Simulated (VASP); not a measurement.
# H24C7SO7 in VASP: notebook

The runs below take H24C7SO7 through single point, with PBE+D3(BJ).

All numbers are computed with VASP 6.6.1; they aren't measurements. Logs are shortened: lines on timing, memory, paths and dates and some standing lists are left out, and cuts for length are marked.

### Step 1. The cell of the first run

The cell holds a disordered packing, 39 atoms: a = 8.575 Å, b = 8.575 Å, c = 8.575 Å, α = 90.00°, β = 90.00°, γ = 90.00°.

### Step 2. Single point, PBE+D3(BJ)

INCAR

```
SYSTEM = H24C7SO7
ALGO = Normal ; EDIFF = 1E-6
ENCUT = 1000 ; GGA = PE
GGA_COMPAT = .False. ; ISIF = 2
ISMEAR = -1 ; IVDW = 12
LASPH = .True. ; LCHARG = .False.
LREAL = Auto ; LWAVE = .False.
NBANDS = 75 ; NELM = 120
PREC = Accurate ; SIGMA = 0.05
```

KPOINTS

```
k-points
0
Gamma
  1 1 1
  0 0 0
```

POSCAR

```
H24C7SO7
1.0
    8.5748860000      0.0000000000      0.0000000000
    0.0000000000      8.5748860000      0.0000000000
    0.0000000000      0.0000000000      8.5748860000
O C S H
7 7 1 24
Direct
    0.2850688883      1.0403739584      0.2229324740
    0.9605734213      0.6141023486      0.9396617969
    0.8352702345      0.4582171848      0.5297562637
    0.2793069096      0.5943645579      0.9458531351
    0.4611101162      0.4706137858      0.1733078593
    0.7460825561      0.6049733527      0.1653490412
    0.0924265957      0.3144743005      1.0894652688
    0.3307223289      0.9862385759      0.3394362553
    0.9507914966      0.7497497269      0.8444704057
    0.9993544784      0.4346160540      0.5106170248
    0.3629827603      0.7349407212      0.9167742741
    0.4262872714      0.4397948389      0.3327042986
    0.7680988842      0.7528841084      0.2381661205
   -0.0066046743      0.2180903041      0.9960572279
    0.3922850680      0.9135467931      0.4952098144
    0.8270585569      0.7743409704      0.8231694582
    1.0722346927      0.5905092450      0.9556842225
    1.0042887707      0.8525083336      0.9010398213
    1.0075637147      0.7314330774      0.7304707606
    1.0594969632      0.5069402907      0.5986860852
    0.7849452389      0.4275116925      0.4329500500
    1.0329387202      0.3111520174      0.5314814845
    1.0388759314      0.4692838185      0.3928813630
    0.3327013034      0.7751294442      0.7990137390
    0.3322511176      0.5422325778      1.0337400017
    0.3321339115      0.8283721987      1.0001694873
    0.4901610446      0.7156467465      0.9222016607
    0.3090785697      0.3884200952      0.3381953776
    0.5671690608      0.5188207955      0.1659149744
    0.5095360300      0.3559593968      0.3837703767
    0.4267232635      0.5465046828      0.4045043601
    0.6660595736      0.7772234551      0.3116432700
    0.8277548213      0.5951597064      0.0819449303
    0.8725935964      0.7530149447      0.3130954360
    0.7790555586      0.8472539119      0.1512499021
   -0.1138898437      0.2843475800      0.9744279513
    0.1915225168      0.2610510848      1.0995780670
    0.0463899751      0.1901036861      0.8819533003
   -0.0365351234      0.1075834365      1.0560828600
```

Potentials or basis: VASP PAW PBE potentials, release 64 (O_h, C_h, S, H_h).

Run with:

```sh
cat potpaw_PBE.64/O_h/POTCAR potpaw_PBE.64/C_h/POTCAR potpaw_PBE.64/S/POTCAR potpaw_PBE.64/H_h/POTCAR > POTCAR
mpirun -np 1 vasp_gam > vasp.out
```

OUTCAR:

```text
SYSTEM = H24C7SO7
   EDIFF = 1E-6
   ENCUT = 1000
   GGA = PE
   ISIF = 2
   ISMEAR = -1
   IVDW = 12
   LASPH = .True.
   LREAL = Auto
   NELM = 120
   PREC = Accurate
 IVDW          = 12

 ion  position               nearest neighbor table
   1  0.285  0.040  0.223-   8 1.17
   2  0.961  0.614  0.940-  17 0.99   9 1.42
   3  0.835  0.458  0.530-  21 0.97  10 1.43
   4  0.279  0.594  0.946-  25 0.99  11 1.42
   5  0.461  0.471  0.173-  29 1.00  12 1.42
   6  0.746  0.605  0.165-  33 1.00  13 1.43
   7  0.092  0.314  0.089-  37 0.97  14 1.43
   8  0.331  0.986  0.339-   1 1.17  15 1.57
   9  0.951  0.750  0.844-  16 1.10  19 1.10  18 1.11   2 1.42
  10  0.999  0.435  0.511-  20 1.10  23 1.11  22 1.11   3 1.43
  11  0.363  0.735  0.917-  24 1.10  27 1.10  26 1.11   4 1.42
  12  0.426  0.440  0.333-  28 1.10  31 1.10  30 1.10   5 1.42
  13  0.768  0.753  0.238-  32 1.10  34 1.10  35 1.10   6 1.43
  14  0.993  0.218  0.996-  36 1.10  38 1.11  39 1.11   7 1.43
  15  0.392  0.914  0.495-   8 1.57
  16  0.827  0.774  0.823-   9 1.10
  17  0.072  0.591  0.956-   2 0.99
[... 20 lines left out ...]
  38  0.046  0.190  0.882-  14 1.11
  39  0.963  0.108  0.056-  14 1.11

  LATTYP: Found a simple cubic cell.
 ALAT       =     8.5748860000

  Lattice vectors:

 A1 = (   8.5748860000,   0.0000000000,   0.0000000000)
 A2 = (   0.0000000000,   8.5748860000,   0.0000000000)
 A3 = (   0.0000000000,   0.0000000000,   8.5748860000)

Analysis of symmetry for initial positions (statically):
=====================================================================
 Subroutine PRICEL returns:
 Original cell was already a primitive cell.

 Routine SETGRP: Setting up the symmetry group for a
 simple cubic supercell.

 Subroutine GETGRP returns: Found  1 space group operations
 (whereof  1 operations were pure point group operations)
 out of a pool of 48 trial point group operations.

The static configuration has the point symmetry C_1 .

Analysis of symmetry for dynamics (positions and initial velocities):
=====================================================================
 Subroutine PRICEL returns:
 Original cell was already a primitive cell.

 Routine SETGRP: Setting up the symmetry group for a
 simple cubic supercell.

[... 154 lines left out ...]
   EDIFF  = 0.1E-05   stopping-criterion for ELM
   LREAL  =      T    real-space projection
   EDIFFG = 0.1E-04   stopping-criterion for IOM
   NSW    =      0    number of steps for IOM
   IBRION =     -1    ionic relax: 0-MD 1-quasi-New 2-CG
   NFREE  =      0    steps in history (QN), initial steepest desc. (CG)
   ISIF   =      2    stress and relaxation
   ISYM   =      2    0-nonsym 1-usesym 2-fastsym
   POTIM  = 0.5000    time-step for ionic-motion
   TEBEG  =    0.0;   TEEND  =   0.0 temperature during run
   PSTRESS=    0.0 pullay stress
   NELECT =     100.0000    total number of electrons
   NUPDOWN=      -1.0000    fix difference up-down
   EMIN   =  10.00;   EMAX   =-10.00  energy-range for DOS
   EFERMI =   0.00;   METHOD = LEGACY
   ISMEAR =    -1;   SIGMA  =   0.05  broadening in eV -4-tet -1-fermi 0-gaus
   EFERMI_NEDOS =   21; number of points for ismear=-14 and -15
   IALGO  =     38    algorithm
   IMIX   =      4    mixing-type and parameters
     AMIX     =   0.40;   BMIX     =  1.00
     AMIX_MAG =   1.60;   BMIX_MAG =  1.00
  volume/ion in A,a.u.               =      16.17       109.10
  Fermi-wavevector in a.u.,A,eV,Ry     =   0.886162  1.674603 10.684426  0.785283
  Thomas-Fermi vector in A             =   2.007292
   LORBIT       =      0    0 simple, 1 ext, 2 COOP (PROOUT), +10 PAW based schemes
   GGA     = PE    functional components
   LHFCALC =     F    Hartree Fock is set to
   AEXX    =    0.0000 exact exchange contribution
   IVDW    =    12    specifies the selected vdW correction
   LEPSILON=     F    determine dielectric tensor
   LRPA    =     F    only Hartree local field effects (RPA)
 non-spin polarized calculation
  energy-cutoff  :     1000.00
  volume of cell :      630.50
 maximum number of plane-waves:     22573
 NGX is ok and might be reduce to    90
   NGX = 45   NGY = 45   NGZ = 45

 number of electron     100.0000001 magnetization

 Free energy of the ion-electron system (eV)
  ---------------------------------------------------
  ext. energy  EPLUGINS =         0.00000000
  ---------------------------------------------------
  free energy    TOTEN  =      -203.26801810 eV

  energy without entropy =     -203.26801810  energy(sigma->0) =     -203.26801810

 E-fermi :  -2.2231     XC(G=0):  -5.3653

 val. band max:       -3.4623432422   @ k =   0.0000   0.0000   0.0000
 cond. band min:       0.2196738779   @ k =   0.0000   0.0000   0.0000
 fundamental gap:      3.6820171201
 Fermi energy:        -2.2230645887

 k-point     1 :       0.0000    0.0000    0.0000
  band No.  band energies     occupation
      1     -26.2741      2.00000
      2     -23.0440      2.00000
      3     -22.7313      2.00000
      4     -22.7029      2.00000
      5     -22.6555      2.00000
      6     -22.5316      2.00000
[... 54 lines left out ...]
     61       3.5984      0.00000
     62       3.9074      0.00000
 [bands above 62 left out]

------------------------ aborting loop because EDIFF is reached ----------------------------------------

 Edisp (eV)   -1.16547

 E8    (eV) :    -0.2651

  FORCE on cell =-STRESS in cart. coord.  units (eV):
  Direction    XX          YY          ZZ          XY          YZ          ZX
  --------------------------------------------------------------------------------------
  -------------------------------------------------------------------------------------
  Total      -1.72296    -1.53597    -1.70624    -0.44067     0.08788    -0.05708
  in kB      -4.37825    -3.90308    -4.33575    -1.11980     0.22332    -0.14506
  external pressure =       -4.21 kB  Pullay stress =        0.00 kB

 VOLUME and BASIS-vectors are now :
 -----------------------------------------------------------------------------
  energy-cutoff  :     1000.00
  volume of cell :      630.50
      direct lattice vectors                 reciprocal lattice vectors
     8.574886000  0.000000000  0.000000000     0.116619626  0.000000000  0.000000000
     0.000000000  8.574886000  0.000000000     0.000000000  0.116619626  0.000000000
     0.000000000  0.000000000  8.574886000     0.000000000  0.000000000  0.116619626

 POSITION                                       TOTAL-FORCE (eV/Angst)
 -----------------------------------------------------------------------------------
      2.44443      0.34620      1.91162         0.011857      0.002105     -0.003085
      8.23681      5.26586      8.05749        -0.242135      0.014287     -0.010989
      7.16235      3.92916      4.54260         0.002205     -0.020948     -0.061451
      2.39502      5.09661      8.11058        -0.056790      0.160038     -0.158709
      3.95397      4.03546      1.48610         0.153359      0.056715     -0.050709
      6.39757      5.18758      1.41785         0.086921     -0.063134     -0.066682
[... 31 lines left out ...]
      0.39779      1.63012      7.56265        -0.014438      0.034014      0.058970
      8.26160      0.92252      0.48090         0.012670      0.102685     -0.059269
 -----------------------------------------------------------------------------------
    total drift:                                0.010976      0.006072      0.001163

  FREE ENERGIE OF THE ION-ELECTRON SYSTEM (eV)
  ---------------------------------------------------
  free  energy   TOTEN  =      -204.4334910477 eV

  energy  without entropy=     -204.4334910476  energy(sigma->0) =     -204.43349105
```

OSZICAR:

```text
N       E                     dE             d eps       ncg     rms          rms(c)
DAV:   1     0.116018044883E+04    0.11602E+04   -0.64694E+04   150   0.192E+03
DAV:   2     0.791907524753E+02   -0.10810E+04   -0.10122E+04   201   0.302E+02
DAV:   3    -0.204020683293E+03   -0.28321E+03   -0.28041E+03   196   0.158E+02
[... 11 lines left out ...]
DAV:  15    -0.203268024804E+03    0.33502E-04   -0.38003E-04   212   0.831E-02    0.362E-02
DAV:  16    -0.203268019811E+03    0.49929E-05   -0.93618E-05   172   0.380E-02    0.201E-02
DAV:  17    -0.203268019332E+03    0.47857E-06   -0.21529E-05   156   0.200E-02    0.983E-03
DAV:  18    -0.203268018121E+03    0.12116E-05   -0.35996E-06   148   0.106E-02    0.625E-03
DAV:  19    -0.203268018098E+03    0.22445E-07   -0.81773E-06   172   0.116E-02
   1 F= -.20443349E+03 E0= -.20443349E+03  d E =-.591523E-10
```

stdout:

```text
POSCAR found type information on POSCAR O C S H
 POSCAR found :  4 types and      39 ions
 scaLAPACK will be used
 LDA part: xc-table for (Slater+PW92), standard interpolation
 POSCAR, INCAR and KPOINTS ok, starting setup
 FFT: planning ... GRIDC
 FFT: planning ... GRID_SOFT
 FFT: planning ... GRID
 WAVECAR not read
 entering main loop
```

Wall time 3.6 min (1 thread of Intel Xeon 6975P-C (Granite Rapids), shared host); peak memory 1.2 GiB.

Results:

| Quantity | Value |
| --- | --- |
| Free energy | -204.4335 eV |
| Pressure | -0.4 GPa |
| Largest force | 0.371 eV/Å |
| Band gap on the k mesh | 3.68 eV |
| Dispersion energy per atom | -0.030 eV |

Forces on the atoms (eV/Å):
```
O    0.012  0.002 -0.003
O   -0.242  0.014 -0.011
O    0.002 -0.021 -0.061
O   -0.057  0.160 -0.159
O    0.153  0.057 -0.051
O    0.087 -0.063 -0.067
O   -0.074 -0.054 -0.049
C    0.122 -0.142  0.321
C    0.004  0.061 -0.052
C    0.104 -0.017  0.044
C    0.037  0.049  0.032
C   -0.001 -0.011  0.028
C   -0.012  0.049  0.024
C    0.011 -0.025  0.031
S   -0.118  0.142 -0.311
H    0.022 -0.014  0.001
H    0.216 -0.043  0.036
H   -0.025 -0.033 -0.015
H   -0.027 -0.001  0.044
H   -0.123 -0.138 -0.142
H    0.093  0.090  0.015
H   -0.054  0.191 -0.079
H   -0.014 -0.066  0.135
H   -0.003  0.004  0.016
H    0.073 -0.139  0.186
H    0.026 -0.065 -0.054
H   -0.081  0.002 -0.016
H    0.023  0.023  0.000
H   -0.142 -0.074  0.017
H   -0.007  0.003  0.009
H    0.003 -0.011 -0.012
H    0.035 -0.026 -0.012
H   -0.068  0.005  0.078
H   -0.020  0.002 -0.005
H   -0.015 -0.033  0.035
H    0.026 -0.008  0.018
H    0.037 -0.006  0.028
H   -0.014  0.034  0.059
H    0.013  0.103 -0.059
```

Stress tensor (GPa, compression positive):
```
-0.44 -0.11 -0.01
-0.11 -0.39  0.02
-0.01  0.02 -0.43
```

Levels at points of the mesh, in eV from the valence-band top:
| k point | band 48 | band 49 | band 50 | band 51 | band 52 | band 53 |
| --- | --- | --- | --- | --- | --- | --- |
| (0.00, 0.00, 0.00) | -0.14 | -0.07 | 0.00 | 3.68 | 3.70 | 4.48 |

Caveat: the k points lie up to 0.73 Å⁻¹ apart.

(Continued in part 2 of 2.)
